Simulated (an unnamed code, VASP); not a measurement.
# One calculation of Ge, two programs

```
CELL_PARAMETERS angstrom
0.00000 2.13563 2.13563
2.13563 0.00000 2.13563
2.13563 2.13563 0.00000
ATOMIC_POSITIONS crystal
Ge 0.00000 0.00000 0.00000
```

Alike in both runs: task single point; functional r2SCAN; k mesh 18 × 18 × 18; occupations gaussian, width 0.1 eV; no spin polarisation.

```csv
,VASP,unnamed code
version,VASP 6.6.1,unnamed code
potentials or method,"VASP PAW PBE potentials, release 64 (Ge_d)","scalar-relativistic, plane waves, PAW"
plane-wave cutoff (eV),520,500
valence electrons in the cell,14,14
```

|  | VASP | unnamed code | unnamed code less VASP |
| --- | --- | --- | --- |
| gap on the k mesh at the Fermi level (eV) | none | none | - |
| pressure (GPa) | -1.7 | -1.6 | +0.12 |

VASP's potentials were made for PBE, not for r2SCAN. A gap of «none» marks a metal or a gap that the smearing closes.

Time and hardware:

|  | VASP | unnamed code |
| --- | --- | --- |
| wall time | not given | 9.5 s |
| run on | 1 core | 1 thread |
| processor | Intel Xeon 6975P-C (Granite Rapids) | not recorded |
| launch command | `mpirun -np 1 vasp_std > vasp.out` | `dft run input.yaml --threads 1 --pin off --max-ram 1331MiB --backend cpu --events-out ev --progress --plain --runs-dir out` |

Each run was timed once on a host shared with other jobs, which can slow it. A run may also have computed things that aren't shown. The unnamed code was a development build.
